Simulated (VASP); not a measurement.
# ZnO (P4_2/mnm) in VASP: notebook, part 2 of 2

VASP 6.6.1. The steps go on from the part before.

## 3. Relaxation of shape and atoms at fixed volume, PBE (14.18 Å³/atom)

This run uses another cell than the first one, of 14.18 Å³/atom.

Contents of INCAR:

```
SYSTEM = ZnO
ALGO = Normal ; EDIFF = 1E-7
EDIFFG = -0.01 ; ENCUT = 600
GGA = PE ; IBRION = 2
ISIF = 4 ; ISMEAR = 0
LASPH = .True. ; LCHARG = .False.
LREAL = .False. ; LWAVE = .False.
NELM = 100 ; NSW = 50
PREC = Accurate ; SIGMA = 0.02
```

Contents of KPOINTS:

```
k-points
0
Gamma
  6 6 8
  0 0 0
```

Contents of POSCAR:

```
ZnO
1.0
    5.8172648751      0.0000000000      0.0000000000
    0.0000000000      5.8172648751      0.0000000000
    0.0000000000      0.0000000000      3.3525701947
Zn O
4 4
Direct
    0.1807459700      0.1807459700      0.5000000000
    0.8192540300      0.8192540300      0.5000000000
    0.6807459700      0.3192540300      0.0000000000
    0.3192540300      0.6807459700      0.0000000000
    0.8196237628      0.1803762372      0.5000000000
    0.1803762372      0.8196237628      0.5000000000
    0.6803762372      0.6803762372      0.0000000000
    0.3196237628      0.3196237628      0.0000000000
```

Potentials or basis: VASP PAW PBE potentials, release 64 (Zn, O).

Launch:

```
> cat potpaw_PBE.64/Zn/POTCAR potpaw_PBE.64/O/POTCAR > POTCAR
> mpirun -np 1 vasp_std > vasp.out
```

OUTCAR:

```text
SYSTEM = ZnO
   EDIFF = 1E-7
   EDIFFG = -0.01
   ENCUT = 600
   GGA = PE
   IBRION = 2
   ISIF = 4
   ISMEAR = 0
   LASPH = .True.
   LREAL = .False.
   NELM = 100
   NSW = 50
   PREC = Accurate

 ion  position               nearest neighbor table
   1  0.181  0.181  0.500-   8 2.03   8 2.03   5 2.10   6 2.10   2 2.97
   2  0.819  0.819  0.500-   7 2.03   7 2.03   5 2.10   6 2.10   1 2.97
   3  0.681  0.319  0.000-   5 2.03   5 2.03   8 2.10   7 2.10   4 2.97
   4  0.319  0.681  0.000-   6 2.03   6 2.03   8 2.10   7 2.10   3 2.97
   5  0.820  0.180  0.500-   3 2.03   3 2.03   1 2.10   2 2.10
   6  0.180  0.820  0.500-   4 2.03   4 2.03   1 2.10   2 2.10
   7  0.680  0.680  0.000-   2 2.03   2 2.03   4 2.10   3 2.10
   8  0.320  0.320  0.000-   1 2.03   1 2.03   4 2.10   3 2.10

  LATTYP: Found a simple tetragonal cell.
 ALAT       =     5.8172648751
 C/A-ratio  =     0.5763138290

  Lattice vectors:

 A1 = (   5.8172648751,   0.0000000000,   0.0000000000)
 A2 = (   0.0000000000,   5.8172648751,   0.0000000000)
 A3 = (   0.0000000000,   0.0000000000,   3.3525701947)

Analysis of symmetry for initial positions (statically):
=====================================================================
 Subroutine PRICEL returns:
 Original cell was already a primitive cell.

 Routine SETGRP: Setting up the symmetry group for a
 simple tetragonal supercell.

 Subroutine GETGRP returns: Found 16 space group operations
 (whereof  8 operations were pure point group operations)
 out of a pool of 16 trial point group operations.

The static configuration has the point symmetry D_2h.
 The point group associated with its full space group is D_4h.

Analysis of symmetry for dynamics (positions and initial velocities):
=====================================================================
 Subroutine PRICEL returns:
 Original cell was already a primitive cell.

[... 146 lines left out ...]
   LHFCALC =     F    Hartree Fock is set to
   AEXX    =    0.0000 exact exchange contribution
   IVDW    =     0    specifies the selected vdW correction
   LEPSILON=     F    determine dielectric tensor
   LRPA    =     F    only Hartree local field effects (RPA)
 conjugate gradient relaxation of ions
 non-spin polarized calculation
 Gauss-broadening in eV      SIGMA  =   0.02
  energy-cutoff  :      600.00
  volume of cell :      113.45
 maximum number of plane-waves:      3817
 NGX is ok and might be reduce to    48

--------------------------------------- Ionic step        1  -------------------------------------------

 number of electron      72.0000020 magnetization

 Free energy of the ion-electron system (eV)
  ---------------------------------------------------
  ext. energy  EPLUGINS =         0.00000000
  ---------------------------------------------------
  free energy    TOTEN  =       -35.27578418 eV

  energy without entropy =      -35.27578418  energy(sigma->0) =      -35.27578418

------------------------ aborting loop because EDIFF is reached ----------------------------------------

  FORCE on cell =-STRESS in cart. coord.  units (eV):
  Direction    XX          YY          ZZ          XY          YZ          ZX
  --------------------------------------------------------------------------------------
  -------------------------------------------------------------------------------------
  Total       -6.2119990     -6.2119990     -6.4074985      0.0000000      0.0000000      0.0000000
  in kB      -87.7256110    -87.7256110    -90.4864479      0.0000000      0.0000000      0.0000000
  external PRESSURE =     -88.6458900 kB  Pullay stress =       0.0000000 kB
[... 113 lines left out ...]
--------------------------------------- Ionic step        4  -------------------------------------------

 number of electron      72.0000011 magnetization

 Free energy of the ion-electron system (eV)
  ---------------------------------------------------
  ext. energy  EPLUGINS =         0.00000000
  ---------------------------------------------------
  free energy    TOTEN  =       -35.27669630 eV

  energy without entropy =      -35.27669630  energy(sigma->0) =      -35.27669630

 E-fermi :   0.0582     XC(G=0):  -9.9272

 val. band max:       -0.0594470939   @ k =   0.0000   0.0000   0.0000
 cond. band min:       0.5512604057   @ k =   0.0000   0.0000   0.0000
 fundamental gap:      0.6107074996
 Fermi energy:         0.0582485533

 k-point     1 :       0.0000    0.0000    0.0000
  band No.  band energies     occupation
      1     -17.2541      2.00000
      2     -16.7200      2.00000
      3     -16.7200      2.00000
      4     -16.6703      2.00000
      5      -5.6121      2.00000
      6      -5.5539      2.00000
[... 1093 lines left out ...]
     42       7.4770      0.00000
     43       8.5536      0.00000

 [... further k-points ...]

------------------------ aborting loop because EDIFF is reached ----------------------------------------

  FORCE on cell =-STRESS in cart. coord.  units (eV):
  Direction    XX          YY          ZZ          XY          YZ          ZX
  --------------------------------------------------------------------------------------
  -------------------------------------------------------------------------------------
  Total       -6.2421681     -6.2421681     -6.1981047     -0.0000000      0.0000000      0.0000000
  in kB      -88.1516575    -88.1516575    -87.5293966     -0.0000000      0.0000000      0.0000000
  external PRESSURE =     -87.9442372 kB  Pullay stress =       0.0000000 kB
[... 23 lines left out ...]
  FREE ENERGIE OF THE ION-ELECTRON SYSTEM (eV)
  ---------------------------------------------------
  free  energy   TOTEN  =       -35.2766962992 eV

  energy  without entropy=      -35.2766962992  energy(sigma->0) =      -35.27669630

 reached required accuracy - stopping structural energy minimisation
```

OSZICAR:

```text
N       E                     dE             d eps       ncg     rms          rms(c)
DAV:   1     0.776696067562E+03    0.77670E+03   -0.38515E+04  4300   0.253E+03
DAV:   2     0.892953042422E+02   -0.68740E+03   -0.66201E+03  4396   0.565E+02
DAV:   3    -0.347960198133E+02   -0.12409E+03   -0.12102E+03  4718   0.213E+02
[... 34 lines left out ...]
DAV:   2    -0.352769979698E+02    0.45179E-03   -0.15678E-03  5029   0.440E-01    0.121E-01
DAV:   3    -0.352766842689E+02    0.31370E-03   -0.31214E-04  6030   0.231E-01    0.998E-03
DAV:   4    -0.352766968023E+02   -0.12533E-04   -0.13772E-04  4572   0.854E-02    0.817E-03
DAV:   5    -0.352766962152E+02    0.58710E-06   -0.38555E-06  4996   0.158E-02    0.307E-03
DAV:   6    -0.352766962992E+02   -0.83946E-07   -0.99746E-07  5095   0.116E-02
   4 F= -.35276696E+02 E0= -.35276696E+02  d E =-.541540E-04
```

Run time: 5.7 min. Hardware: 1 thread of Intel Xeon 6975P-C (Granite Rapids), shared host; peak memory 0.38 GiB.

Results:

```
Free energy                  : -35.2767 eV
Energy gained by relaxing    : 0.1 meV/atom
Ionic steps                  : 4
Pressure after relaxing      : -8.8 GPa
Largest force after relaxing : 0.004 eV/Å
Band gap on the k mesh       : 0.61 eV
```

Forces on the atoms (eV/Å):
```
Zn  -0.001 -0.001  0.000
Zn   0.001  0.001  0.000
Zn  -0.001  0.001  0.000
Zn   0.001 -0.001  0.000
O    0.003 -0.003  0.000
O   -0.003  0.003  0.000
O   -0.003 -0.003  0.000
O    0.003  0.003  0.000
```

The path:
| step | energy change (eV) | largest force (eV/Å) | pressure (GPa) | volume (Å³) |
| --- | --- | --- | --- | --- |
| 1 | 0.0000 | 0.0301 | -8.86 | 113.45 |
| 2 | -0.0004 | 0.0192 | -8.85 | 113.45 |
| 3 | -0.0009 | 0.0101 | -8.79 | 113.45 |
| 4 | -0.0009 | 0.0042 | -8.79 | 113.45 |

Final structure:
```
Zn O
1.0
     5.82888    0.00000    0.00000
     0.00000    5.82888    0.00000
     0.00000    0.00000    3.33922
Zn O
4 4
Direct
  0.18012 0.18012 0.50000
  0.81988 0.81988 0.50000
  0.68012 0.31988 0.00000
  0.31988 0.68012 0.00000
  0.82022 0.17978 0.50000
  0.17978 0.82022 0.50000
  0.67978 0.67978 0.00000
  0.32022 0.32022 0.00000
```

Caveat: semilocal functionals underestimate gaps, and a narrow one can read as zero.
